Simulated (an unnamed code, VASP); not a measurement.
# PbSe: VASP beside the unnamed code

The input POSCAR:

```
PbSe
1.0
    4.4090481499      0.0050402805     -0.0082826192
   -0.0052571138      4.4052091211      0.0019640753
   -2.2244097933     -2.1998384102     12.0462632283
Pb Se
2 2
Direct
    0.1822088175      0.2002484073      0.3861527877
    0.8013593723      0.8135947986      0.6148422371
    0.6783450598      0.6981839882      0.3801265377
    0.3019787504      0.3181278059      0.6208564374
```

Contents of INCAR.step1:

```
PREC = Accurate ; ENCUT = 520
EDIFF = 1E-5 ; ISMEAR = 0
SIGMA = 0.05 ; LREAL = F
LASPH = T ; NELM = 100
ALGO = Normal ; ISIF = 2
LWAVE = T ; LCHARG = F
GGA = PE ; NBANDS = 28
```

INCAR.step2

```
PREC = Accurate ; ENCUT = 520
EDIFF = 1E-7 ; ISMEAR = 0
SIGMA = 0.05 ; LREAL = F
LASPH = T ; NELM = 100
ALGO = Normal ; ISIF = 2
LWAVE = F ; LCHARG = F
METAGGA = R2SCAN ; LHFCALC = T
AEXX = 0.5 ; LMIXTAU = T
PRECFOCK = Normal ; ISTART = 1
NBANDS = 28
```

File KPOINTS:

```
regular mesh
0
Gamma
  4 4 1
```

Input for the unnamed code:

```yaml
crystal:
  lattice:
    - [4.4090481499, 0.0050402805, -0.0082826192]
    - [-0.0052571138, 4.4052091211, 0.0019640753]
    - [-2.2244097933, -2.1998384102, 12.0462632283]
  atoms:
    - { symbol: Pb, position: [0.1822088175, 0.2002484073, 0.3861527877] }
    - { symbol: Pb, position: [0.8013593723, 0.8135947986, 0.6148422371] }
    - { symbol: Se, position: [0.6783450598, 0.6981839882, 0.3801265377] }
    - { symbol: Se, position: [0.3019787504, 0.3181278059, 0.6208564374] }
basis:
  ecutwfc: 500
  ecutrho_ratio: 4
kpoints:
  mp_grid: { grid: [4, 4, 1] }
hamiltonian:
  xc: r2scan50
scf:
  occupations: { method: gaussian, width: 0.05 }
  n_extra_bands: 13
output:
  forces: true
  stress: true
  eigenvalues: true
  populations: true
  dos: { projected: true, de: 0.02 }
```

Alike in both runs: task single point; functional r2SCAN50; k mesh 4 × 4 × 1; occupations gaussian, width 0.05 eV; no spin polarisation.

|  | VASP | unnamed code |
| --- | --- | --- |
| version | VASP 6.6.1 | unnamed code |
| potentials or method | VASP PAW PBE potentials, release 64 (Pb_d, Se) | scalar-relativistic, plane waves, PAW |
| plane-wave cutoff (eV) | 520 | 500 |
| valence electrons in the cell | 40 | 60 |

The unnamed code gave:

* gap on the k mesh at the Fermi level (eV): 4.10
* least direct gap on the mesh (eV): 4.11
* rms of the force components (eV/Å): 0.247

Question: What did VASP give for the same quantities?

Answer: gap on the k mesh at the Fermi level (eV): 4.19; least direct gap on the mesh (eV): 4.20; rms of the force components (eV/Å): 0.247.

VASP's potentials were made for PBE, not for r2SCAN50. Atom by atom the forces differ by 0.002 eV/Å (rms over components). VASP's potentials hold 40 valence electrons a cell and the unnamed code's 60, so a difference there can come from the potentials and not from the codes. The unnamed code's warnings: stress exchange threshold loose, stress scf threshold loose.

Spin-orbit coupling is off throughout.

How long it took:

|  | VASP | unnamed code |
| --- | --- | --- |
| wall time | not given | 113 s |
| run on | 1 core | 4 threads |
| processor | virtual AMD Turin | Intel Xeon Platinum 8488C (Sapphire Rapids) |
| launch command | `mpirun -np 1 vasp_std > vasp.out` | `dft run input.yaml --threads 4 --pin off --max-ram 6144MiB --backend cpu --events-out ev --progress --plain --runs-dir out` |

Each run was timed once on a host shared with other jobs, which can slow it. A time includes anything else that the run computed. The unnamed code was a development build.
